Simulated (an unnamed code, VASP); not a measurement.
**One calculation of TePb, two programs**

```
Te Pb
1.0
     0.00000    3.22700    3.22700
     3.22700    0.00000    3.22700
     3.22700    3.22700    0.00000
Te Pb
1 1
Direct
  0.51096 0.50000 0.50000
  0.00000 0.00000 0.00000
```

Change from the starting cell: all Te atoms moved -0.050 Å, as atom 1 towards its neighbour atom 1 (Te) at 4.564 Å.

Alike in both runs: task single point; functional PBEsol; k mesh 8 × 8 × 8; occupations gaussian, width 0.05 eV; no spin polarisation.

|  | VASP | unnamed code |
| --- | --- | --- |
| version | VASP 6.6.1 | unnamed code |
| potentials or method | VASP PAW PBE potentials, release 64 (Te, Pb_d) | scalar-relativistic, plane waves, PAW |
| plane-wave cutoff (eV) | 520 | 420 |
| valence electrons in the cell | 20 | 30 |

The unnamed code gave:

```
gap on the k mesh at the Fermi level (eV) : 0.66
least direct gap on the mesh (eV)         : 0.66
pressure (GPa)                            : -0.2
rms of the force components (eV/Å)        : 0.013
```

**Question.** What did VASP give for the same quantities?

**Answer.** gap on the k mesh at the Fermi level (eV): 0.67; least direct gap on the mesh (eV): 0.67; pressure (GPa): -0.2; rms of the force components (eV/Å): 0.014.

VASP's potentials were made for PBE, not for PBEsol. Atom by atom the forces differ by 0.000 eV/Å (rms over components). With one functional, cell and mesh, what is left measures potentials, basis and numerics. VASP's potentials hold 20 valence electrons a cell and the unnamed code's 30, so a difference there can come from the potentials and not from the codes.

Spin-orbit coupling is off throughout.
